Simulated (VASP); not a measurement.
Crystal: BaZr2O3.

```
Ba Zr O
1.0
     4.10000    0.00000    0.00000
     0.00000    4.10000    0.00000
     0.00000    0.00000    5.60000
Ba Zr O
1 2 3
Direct
  0.50000 0.50000 0.50000
  0.50000 0.00000 0.00000
  0.00000 0.50000 0.00000
  0.50000 0.50000 0.00000
  0.00000 0.00000 0.81000
  0.00000 0.00000 0.19000
```

| Quantity | Value |
| --- | --- |
| Program | VASP 6.6.1 |
| Task | relaxation of cell and atoms |
| Functional | PBE |
| Potentials or basis | VASP PAW PBE potentials, release 64 (Ba_sv, Zr_sv, O) |
| Cutoff | 600 eV |
| k mesh | 3 × 3 × 2 |
| Occupations | gaussian, width 0.15 eV |
| Spin | no spin polarisation |

At the start: pressure 16.8 GPa; volume 15.69 Å³/atom.

Task: Where does the relaxation end?

Result: Over 9 steps the energy falls by 148.4 meV/atom and the volume is 18.07 Å³/atom (+15.2 %); space group P4/mmm (No. 123, to 0.1 Å) before and after.

Step by step:
| step | energy change (eV) | largest force (eV/Å) | pressure (GPa) | volume (Å³) |
| --- | --- | --- | --- | --- |
| 1 | 0.0000 | 2.8712 | 16.77 | 94.14 |
| 2 | -0.3082 | 1.2437 | -10.12 | 118.26 |
| 3 | -0.7925 | 0.0565 | -1.40 | 106.29 |
| 4 | -0.7929 | 0.0186 | -1.14 | 106.04 |
| 5 | -0.8599 | 0.3914 | 1.44 | 105.61 |
| 6 | -0.8638 | 0.3309 | 0.91 | 105.70 |
| 7 | -0.8772 | 0.2983 | 0.16 | 106.99 |
| 8 | -0.8846 | 0.2527 | -0.82 | 108.82 |
| 9 | -0.8906 | 0.0159 | 0.34 | 108.43 |

Final structure:
```xyz
6
Lattice="4.1837 0.0000 0.0000 0.0000 4.1837 0.0000 0.0000 0.0000 6.1949" Properties=species:S:1:pos:R:3 pbc="T T T"
Ba    2.0918    2.0918    3.0974
Zr    2.0918    4.1837    6.1949
Zr    4.1837    2.0918    6.1949
O     2.0918    2.0918    6.1949
O     0.0000    0.0000    4.9806
O     0.0000    0.0000    1.2142
```

Caveat: the k points lie up to 0.51 Å⁻¹ apart in the final cell, too coarse for converged energies and pressures of a metal; the volume moved by over 15 % at a fixed basis, so the end points are rough.

Timing: the PBE cell relaxation behind this (6 atoms in its input) took 4.1 min (wall time) on one MPI rank of Intel Xeon 8481C. Command: `mpirun -np 1 vasp_std > vasp.out`. The host was shared with other jobs, which can slow a run.
